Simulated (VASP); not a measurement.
# AlC in VASP: notebook, part 3 of 3

VASP 6.6.1. The steps go on from the part before.

### Step 7. Single point, PBE

INCAR reads:

```
SYSTEM = AlC
  PREC = Accurate
  ENCUT = 600
  EDIFF = 1E-6
  ISMEAR = 0
  SIGMA = 0.2
  LREAL = .FALSE.
  LASPH = .TRUE.
  NELM = 120
  ALGO = Normal
  ISIF = 2
  LWAVE = .FALSE.
  LCHARG = .TRUE.
  GGA = PE
  LELF = .TRUE.
  LVHAR = .TRUE.
  NBANDS = 15
  GGA_COMPAT = .FALSE.
```

KPOINTS reads:

```
Automatic mesh
0
G
  5 5 5
  0 0 0
```

POSCAR reads:

```
AlC
1.0
    2.9889364858      0.0000000000      0.0000000000
    0.0000000000      2.9889364858      0.0000000000
    0.0000000000      0.0000000000      4.3619940212
Al C
2 2
Direct
    0.0000000000      0.0000000000      0.4116466821
    0.5000000000      0.5000000000      0.9116466226
    0.0000000000      0.0000000000     -0.0883914503
    0.5000000000      0.5000000000      0.4116263856
```

Potentials or basis: VASP PAW PBE potentials, release 64 (Al, C).

Command:

```bash
$ cat potpaw_PBE.64/Al/POTCAR potpaw_PBE.64/C/POTCAR > POTCAR
$ mpirun -np 1 vasp_std > vasp.out
```

OUTCAR:

```text
SYSTEM = AlC
   PREC = Accurate
   ENCUT = 600
   EDIFF = 1E-6
   ISMEAR = 0
   LREAL = .FALSE.
   LASPH = .TRUE.
   NELM = 120
   ISIF = 2
   GGA = PE

 ion  position               nearest neighbor table
   1  0.000  0.000  0.412-   4 2.11   4 2.11   4 2.11   4 2.11   3 2.18   3 2.18   2 3.04   2 3.04
                             2 3.04   2 3.04   2 3.04   2 3.04   2 3.04   2 3.04
   2  0.500  0.500  0.912-   3 2.11   3 2.11   3 2.11   3 2.11   4 2.18   4 2.18   1 3.04   1 3.04
                             1 3.04   1 3.04   1 3.04   1 3.04   1 3.04   1 3.04
   3  0.000  0.000  0.912-   2 2.11   2 2.11   2 2.11   2 2.11   1 2.18   1 2.18
   4  0.500  0.500  0.412-   1 2.11   1 2.11   1 2.11   1 2.11   2 2.18   2 2.18

  LATTYP: Found a simple tetragonal cell.
 ALAT       =     2.9889364858
 C/A-ratio  =     1.4593799641

  Lattice vectors:

 A1 = (   2.9889364858,   0.0000000000,   0.0000000000)
 A2 = (   0.0000000000,   2.9889364858,   0.0000000000)
 A3 = (   0.0000000000,   0.0000000000,   4.3619940212)

Analysis of symmetry for initial positions (statically):
=====================================================================
 Subroutine PRICEL returns:
 Original cell was already a primitive cell.

 Routine SETGRP: Setting up the symmetry group for a
 simple tetragonal supercell.

 Subroutine GETGRP returns: Found  8 space group operations
 (whereof  8 operations were pure point group operations)
 out of a pool of 16 trial point group operations.

The static configuration has the point symmetry C_4v.

Analysis of symmetry for dynamics (positions and initial velocities):
=====================================================================
 Subroutine PRICEL returns:
 Original cell was already a primitive cell.

 Routine SETGRP: Setting up the symmetry group for a
 simple tetragonal supercell.

 Subroutine GETGRP returns: Found  8 space group operations
 (whereof  8 operations were pure point group operations)
 out of a pool of 16 trial point group operations.

The dynamic configuration has the point symmetry C_4v.

[... 129 lines left out ...]
  volume of cell :       38.97
 maximum number of plane-waves:      1321
 NGX is ok and might be reduce to    24
   NGX = 11   NGY = 11   NGZ = 17

 number of electron      14.0000001 magnetization

 Free energy of the ion-electron system (eV)
  ---------------------------------------------------
  ext. energy  EPLUGINS =         0.00000000
  ---------------------------------------------------
  free energy    TOTEN  =       -24.06665636 eV

  energy without entropy =      -24.02757346  energy(sigma->0) =      -24.04711491

 E-fermi :   8.2934     XC(G=0): -11.6178

 val. band max:        8.2651973918   @ k =   0.4000   0.2000   0.4000
 cond. band min:       8.3248316058   @ k =   0.4000   0.0000   0.2000
 fundamental gap:      0.0596342140
 Fermi energy:         8.2933911474

 k-point     1 :       0.0000    0.0000    0.0000
  band No.  band energies     occupation
      1      -6.0650      2.00000
      2      -1.1453      2.00000
      3       2.0001      2.00000
      4       6.8704      2.00000
      5       6.8704      2.00000
      6       9.7776      0.00000
      7       9.7776      0.00000
      8      10.0365      0.00000
      9      12.1997      0.00000
     10      13.4085      0.00000
     11      16.4855      0.00000
     12      19.0451      0.00000
     13      19.4463      0.00000
     14      19.4463      0.00000
[... 293 lines left out ...]
      2      -0.8751      2.00000
      3       3.3571      2.00000
      4       3.3937      2.00000
      5       3.4808      2.00000
      6       4.5526      2.00000
      7       6.4863      2.00000
      8       6.8846      2.00000
      9      14.2963      0.00000
     10      15.2320      0.00000
     11      17.4443      0.00000
     12      18.2260      0.00000
     13      18.3344      0.00000
     14      20.1142      0.00000
     15      20.3924      0.00000

------------------------ aborting loop because EDIFF is reached ----------------------------------------

  FORCE on cell =-STRESS in cart. coord.  units (eV):
  Direction    XX          YY          ZZ          XY          YZ          ZX
  --------------------------------------------------------------------------------------
  -------------------------------------------------------------------------------------
  Total       -0.0541239     -0.0541239     -0.0169515      0.0000000     -0.0000000      0.0000000
  in kB       -2.2252624     -2.2252624     -0.6969459      0.0000000     -0.0000000      0.0000000
  external PRESSURE =      -1.7158236 kB  Pullay stress =       0.0000000 kB

 VOLUME and BASIS-vectors are now :
 -----------------------------------------------------------------------------
  energy-cutoff  :      600.00
  volume of cell :       38.97
      direct lattice vectors                 reciprocal lattice vectors
     2.988936486  0.000000000  0.000000000     0.334567163  0.000000000  0.000000000
     0.000000000  2.988936486  0.000000000     0.000000000  0.334567163  0.000000000
     0.000000000  0.000000000  4.361994021     0.000000000  0.000000000  0.229252951

 POSITION                                       TOTAL-FORCE (eV/Angst)
 -----------------------------------------------------------------------------------
      0.00000      0.00000      1.79560         0.000000      0.000000     -0.000664
      1.49447      1.49447      3.97660         0.000000      0.000000     -0.000548
      0.00000      0.00000      3.97643         0.000000      0.000000      0.001069
      1.49447      1.49447      1.79551         0.000000     -0.000000      0.000143
 -----------------------------------------------------------------------------------
    total drift:                                0.000000     -0.000000      0.000031

  FREE ENERGIE OF THE ION-ELECTRON SYSTEM (eV)
  ---------------------------------------------------
  free  energy   TOTEN  =       -24.0666563607 eV

  energy  without entropy=      -24.0275734577  energy(sigma->0) =      -24.04711491
```

OSZICAR:

```text
N       E                     dE             d eps       ncg     rms          rms(c)
DAV:   1     0.174272407849E+02    0.17427E+02   -0.63197E+03   540   0.904E+02
DAV:   2    -0.237060883914E+02   -0.41133E+02   -0.38719E+02   739   0.140E+02
DAV:   3    -0.256531810074E+02   -0.19471E+01   -0.19209E+01   722   0.267E+01
DAV:   4    -0.256665308197E+02   -0.13350E-01   -0.13346E-01   617   0.271E+00
DAV:   5    -0.256666741879E+02   -0.14337E-03   -0.14336E-03   715   0.287E-01    0.668E+00
DAV:   6    -0.241409712568E+02    0.15257E+01   -0.25535E+00   680   0.934E+00    0.246E+00
DAV:   7    -0.240703278082E+02    0.70643E-01   -0.43262E-01   715   0.391E+00    0.139E+00
DAV:   8    -0.240678184276E+02    0.25094E-02   -0.19426E-02   568   0.995E-01    0.336E-01
DAV:   9    -0.240666530364E+02    0.11654E-02   -0.21065E-03   736   0.295E-01    0.116E-01
DAV:  10    -0.240666480376E+02    0.49988E-05   -0.33785E-04   702   0.962E-02    0.754E-02
DAV:  11    -0.240666551431E+02   -0.71055E-05   -0.54890E-05   736   0.409E-02    0.184E-02
DAV:  12    -0.240666564385E+02   -0.12954E-05   -0.44860E-06   659   0.138E-02    0.441E-03
DAV:  13    -0.240666563607E+02    0.77792E-07   -0.15928E-07   389   0.271E-03
   1 F= -.24066656E+02 E0= -.24047115E+02  d E =-.390829E-01
```

stdout:

```text
POSCAR found type information on POSCAR AlC
 POSCAR found :  2 types and       4 ions
 scaLAPACK will be used
 LDA part: xc-table for (Slater+PW92), standard interpolation
 POSCAR, INCAR and KPOINTS ok, starting setup
 FFT: planning ... GRIDC
 FFT: planning ... GRID_SOFT
 FFT: planning ... GRID
 WAVECAR not read
 entering main loop
```

Run time: 8.3 s. Hardware: 1 thread of Intel Xeon 6975P-C, shared host; peak memory 0.15 GiB.

What came out:

```
Free energy            : -24.0667 eV
Pressure               : -0.2 GPa
Band gap on the k mesh : zero (band 7 reaches 9.78 eV, above the bottom of band 8 at 6.88 eV)
```

Stress tensor (GPa, compression positive):
```
-0.22  0.00  0.00
 0.00 -0.22  0.00
 0.00  0.00 -0.07
```

Levels at points of the mesh, in eV from the Fermi level:
| k point | band 5 | band 6 | band 7 | band 8 | band 9 | band 10 |
| --- | --- | --- | --- | --- | --- | --- |
| (0.00, 0.00, 0.00) | -1.42 | 1.48 | 1.48 | 1.74 | 3.91 | 5.12 |

Caveat: the k points lie up to 0.42 Å⁻¹ apart.

### Step 8. Summary

```tsv
cell	k mesh	gap on the mesh (eV)	pressure (GPa)
a = 3.021 Å, angles 60.0°, 2 atoms	7 × 7 × 7	none	-0.4
a = 3.019 Å, angles 60.0°, 2 atoms	7 × 7 × 7	none	-0.2
a = 3.019 Å, angles 120.0, 120.0, 90.0°, 2 atoms	7 × 7 × 7	none	-0.2
a = 3.011 Å, angles 60.3°, 2 atoms	7 × 7 × 7	none	0.2
a = 2.989, b = 2.989, c = 4.362 Å, 4 atoms	5 × 5 × 5	none	-0.2
```

Alike in all rows: task single point; level PBE; potentials or basis VASP PAW PBE potentials, release 64 (Al, C); no spin polarisation; cutoff (eV) 600; smearing gaussian 0.2 eV.

Caveats: all runs use coarse meshes.

Total energies depend on the potentials used, so only differences within one code and one set of settings carry meaning.
